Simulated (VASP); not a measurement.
# Rb (Fm-3m) in VASP: single point with PBEsol

Aim: the single point of Rb with PBEsol.

Program: VASP 6.6.1. These are calculated values, not measurements. Logs are shortened: lines on timing, memory, paths and dates and some standing lists are left out, and cuts for length are marked.

## 1. The cell of the first run

Symmetry: Fm-3m, No. 225, cubic system. The conventional cell has a = 7.457 Å, b = 7.457 Å, c = 7.457 Å, α = 90.00°, β = 90.00°, γ = 90.00°.

This isn't the form of Rb at room conditions, which is bcc.

## 2. Single point, PBEsol

File INCAR:

```
SYSTEM = Rb
PREC     = Accurate       ! precision mode
ENCUT    = 500            ! plane-wave cutoff, eV
EDIFF    = 1E-6           ! SCF threshold, eV
ISMEAR   = 0              ! smearing method
SIGMA    = 0.15           ! smearing width, eV
LREAL    = .FALSE.        ! projectors in reciprocal space
LASPH    = .TRUE.         ! aspherical terms in the spheres
NELM     = 120            ! most SCF steps
ALGO     = Normal         ! electronic algorithm
ISIF     = 2              ! what is computed and relaxed
LWAVE    = .FALSE.        ! write WAVECAR
LCHARG   = .FALSE.        ! write CHGCAR
GGA      = PS             ! functional
NBANDS   = 10             ! bands
GGA_COMPAT= .FALSE.
```

File KPOINTS:

```
regular mesh
0
G
  7 7 7
  0 0 0
```

File POSCAR:

```
Rb
1.0
    0.0000000000      3.7286971544      3.7286971544
    3.7286971544      0.0000000000      3.7286971544
    3.7286971544      3.7286971544      0.0000000000
Rb
1
Direct
    0.0000000000      0.0000000000      0.0000000000
```

Potentials or basis: VASP PAW PBE potentials, release 64 (Rb_sv).

Launch:

```
> cat potpaw_PBE.64/Rb_sv/POTCAR > POTCAR
> mpirun -np 1 vasp_std > vasp.out
```

OUTCAR:

```text
SYSTEM = Rb
   PREC = Accurate
   ENCUT = 500
   EDIFF = 1E-6
   ISMEAR = 0
   LREAL = .FALSE.
   LASPH = .TRUE.
   NELM = 120
   ISIF = 2
   GGA = PS

 ion  position               nearest neighbor table
   1  0.000  0.000  0.000-

  LATTYP: Found a face centered cubic cell.
 ALAT       =     7.4573943088

  Lattice vectors:

 A1 = (   0.0000000000,   3.7286971544,   3.7286971544)
 A2 = (   3.7286971544,   0.0000000000,   3.7286971544)
 A3 = (   3.7286971544,   3.7286971544,   0.0000000000)

Analysis of symmetry for initial positions (statically):
=====================================================================
 Subroutine PRICEL returns:
 Original cell was already a primitive cell.

 Routine SETGRP: Setting up the symmetry group for a
 face centered cubic supercell.

 Subroutine GETGRP returns: Found 48 space group operations
 (whereof 48 operations were pure point group operations)
 out of a pool of 48 trial point group operations.

The static configuration has the point symmetry O_h .

Analysis of symmetry for dynamics (positions and initial velocities):
=====================================================================
 Subroutine PRICEL returns:
 Original cell was already a primitive cell.

 Routine SETGRP: Setting up the symmetry group for a
 face centered cubic supercell.

 Subroutine GETGRP returns: Found 48 space group operations
 (whereof 48 operations were pure point group operations)
 out of a pool of 48 trial point group operations.

The dynamic configuration has the point symmetry O_h .

 Subroutine INISYM returns: Found 48 space group operations
 (whereof 48 operations are pure point group operations),
 and found     1 'primitive' translations

----------------------------------------------------------------------------------------

                                     Primitive cell

  volume of cell :     103.6815

  direct lattice vectors                    reciprocal lattice vectors
     0.000000000  3.728697154  3.728697154    -0.134095095  0.134095095  0.134095095
     3.728697154  0.000000000  3.728697154     0.134095095 -0.134095095  0.134095095
     3.728697154  3.728697154  0.000000000     0.134095095  0.134095095 -0.134095095

  length of vectors
     5.273174086  5.273174086  5.273174086     0.232259518  0.232259518  0.232259518

  position of ions in fractional coordinates (direct lattice)
     0.000000000  0.000000000  0.000000000

  ion indices of the primitive-cell ions
[... 72 lines left out ...]
   NSW    =      0    number of steps for IOM
   IBRION =     -1    ionic relax: 0-MD 1-quasi-New 2-CG
   NFREE  =      0    steps in history (QN), initial steepest desc. (CG)
   ISIF   =      2    stress and relaxation
   ISYM   =      2    0-nonsym 1-usesym 2-fastsym
   POTIM  = 0.5000    time-step for ionic-motion
   TEBEG  =    0.0;   TEEND  =   0.0 temperature during run
   PSTRESS=    0.0 pullay stress
   NELECT =       9.0000    total number of electrons
   NUPDOWN=      -1.0000    fix difference up-down
   EMIN   =  10.00;   EMAX   =-10.00  energy-range for DOS
   EFERMI =   0.00;   METHOD = LEGACY
   ISMEAR =     0;   SIGMA  =   0.15  broadening in eV -4-tet -1-fermi 0-gaus
   EFERMI_NEDOS =   21; number of points for ismear=-14 and -15
   IALGO  =     38    algorithm
   IMIX   =      4    mixing-type and parameters
     AMIX     =   0.40;   BMIX     =  1.00
     AMIX_MAG =   1.60;   BMIX_MAG =  1.00
  volume/ion in A,a.u.               =     103.68       699.68
  Fermi-wavevector in a.u.,A,eV,Ry     =   0.724862  1.369790  7.148836  0.525425
  Thomas-Fermi vector in A             =   1.815438
   LORBIT       =      0    0 simple, 1 ext, 2 COOP (PROOUT), +10 PAW based schemes
   GGA     = PS    functional components
   LHFCALC =     F    Hartree Fock is set to
   AEXX    =    0.0000 exact exchange contribution
   IVDW    =     0    specifies the selected vdW correction
   LEPSILON=     F    determine dielectric tensor
   LRPA    =     F    only Hartree local field effects (RPA)
 non-spin polarized calculation
 Gauss-broadening in eV      SIGMA  =   0.15
  energy-cutoff  :      500.00
  volume of cell :      103.68
 maximum number of plane-waves:      2685
   NGX = 19   NGY = 19   NGZ = 19

 number of electron       9.0000000 magnetization

 Free energy of the ion-electron system (eV)
  ---------------------------------------------------
  ext. energy  EPLUGINS =         0.00000000
  ---------------------------------------------------
  free energy    TOTEN  =        -1.01291170 eV

  energy without entropy =       -1.00779221  energy(sigma->0) =       -1.01035196

 E-fermi :  -0.2712     XC(G=0):  -5.2071

 val. band max:       -0.4622487554   @ k =   0.4286   0.2857   0.0000
 cond. band min:      -0.1837602829   @ k =  -0.2857   0.2857   0.0000
 fundamental gap:      0.2784884725
 Fermi energy:        -0.2712143961

 k-point     1 :       0.0000    0.0000    0.0000
  band No.  band energies     occupation
      1     -29.2530      2.00000
      2     -13.3100      2.00000
      3     -13.3100      2.00000
      4     -13.3100      2.00000
      5      -2.1213      2.00000
      6       3.1641      0.00000
      7       3.1641      0.00000
      8       3.1641      0.00000
      9       4.3858      0.00000
     10       4.3858      0.00000
[... 235 lines left out ...]
 k-point    20 :      -0.2857    0.4286    0.1429
  band No.  band energies     occupation
      1     -29.2504      2.00000
      2     -13.3512      2.00000
      3     -13.3476      2.00000
      4     -13.3294      2.00000
      5       0.7201      0.00000
      6       1.0647      0.00000
      7       1.1184      0.00000
      8       2.3510      0.00000
      9       4.1957      0.00000
     10       4.8667      0.00000

------------------------ aborting loop because EDIFF is reached ----------------------------------------

  FORCE on cell =-STRESS in cart. coord.  units (eV):
  Direction    XX          YY          ZZ          XY          YZ          ZX
  --------------------------------------------------------------------------------------
  -------------------------------------------------------------------------------------
  Total       -0.2499197     -0.2499197     -0.2499197      0.0000000     -0.0000000      0.0000000
  in kB       -3.8619778     -3.8619778     -3.8619778      0.0000000     -0.0000000      0.0000000
  external PRESSURE =      -3.8619778 kB  Pullay stress =       0.0000000 kB

 VOLUME and BASIS-vectors are now :
 -----------------------------------------------------------------------------
  energy-cutoff  :      500.00
  volume of cell :      103.68
      direct lattice vectors                 reciprocal lattice vectors
     0.000000000  3.728697154  3.728697154    -0.134095095  0.134095095  0.134095095
     3.728697154  0.000000000  3.728697154     0.134095095 -0.134095095  0.134095095
     3.728697154  3.728697154  0.000000000     0.134095095  0.134095095 -0.134095095

 POSITION                                       TOTAL-FORCE (eV/Angst)
 -----------------------------------------------------------------------------------
      0.00000      0.00000      0.00000         0.000000      0.000000      0.000000
 -----------------------------------------------------------------------------------
    total drift:                               -0.000000      0.000000     -0.000000

  FREE ENERGIE OF THE ION-ELECTRON SYSTEM (eV)
  ---------------------------------------------------
  free  energy   TOTEN  =        -1.0129117033 eV

  energy  without entropy=       -1.0077922108  energy(sigma->0) =       -1.01035196
```

OSZICAR:

```text
N       E                     dE             d eps       ncg     rms          rms(c)
DAV:   1     0.394928894122E+02    0.39493E+02   -0.31760E+03   400   0.629E+02
DAV:   2     0.129696394454E+01   -0.38196E+02   -0.37612E+02   448   0.120E+02
DAV:   3    -0.945743848964E+00   -0.22427E+01   -0.22384E+01   586   0.299E+01
DAV:   4    -0.101059204887E+01   -0.64848E-01   -0.64755E-01   538   0.434E+00
DAV:   5    -0.101176983497E+01   -0.11778E-02   -0.11774E-02   560   0.489E-01    0.887E-01
DAV:   6    -0.101214857123E+01   -0.37874E-03   -0.17590E-03   546   0.247E-01    0.528E-01
DAV:   7    -0.101281281640E+01   -0.66425E-03   -0.32523E-03   558   0.338E-01    0.447E-02
DAV:   8    -0.101290735234E+01   -0.94536E-04   -0.14062E-04   474   0.101E-01    0.144E-02
DAV:   9    -0.101291186435E+01   -0.45120E-05   -0.67215E-06   596   0.187E-02    0.593E-03
DAV:  10    -0.101291170329E+01    0.16106E-06   -0.20087E-06   418   0.780E-03
   1 F= -.10129117E+01 E0= -.10103520E+01  d E =-.511949E-02
```

stdout:

```text
POSCAR found type information on POSCAR Rb
 POSCAR found :  1 types and       1 ions
 scaLAPACK will be used
 -----------------------------------------------------------------------------
|                                                                             |
|                                                                             |
|     You enforced a specific xc type in the INCAR file but a different       |
|     I HOPE YOU KNOW WHAT YOU ARE DOING!                                     |
|                                                                             |
 -----------------------------------------------------------------------------

 LDA part: xc-table for (Slater+PW92), standard interpolation
 POSCAR, INCAR and KPOINTS ok, starting setup
 FFT: planning ... GRIDC
 FFT: planning ... GRID_SOFT
 FFT: planning ... GRID
 WAVECAR not read
 entering main loop
```

Wall time 14 s (1 thread of Intel Xeon 8481C, shared host); peak memory 0.23 GiB.

What came out:

```yaml
Free_energy: -1.0129 eV
Pressure: -0.4 GPa
Band_gap_on_the_k_mesh: zero (an odd number of electrons rules out a gap without spin polarisation)
```

Caveat: the PAW data sets were made with another functional, which shifts forces and pressure a little.

The gap in the log of VASP goes by the Fermi energy; the results here count the filled bands.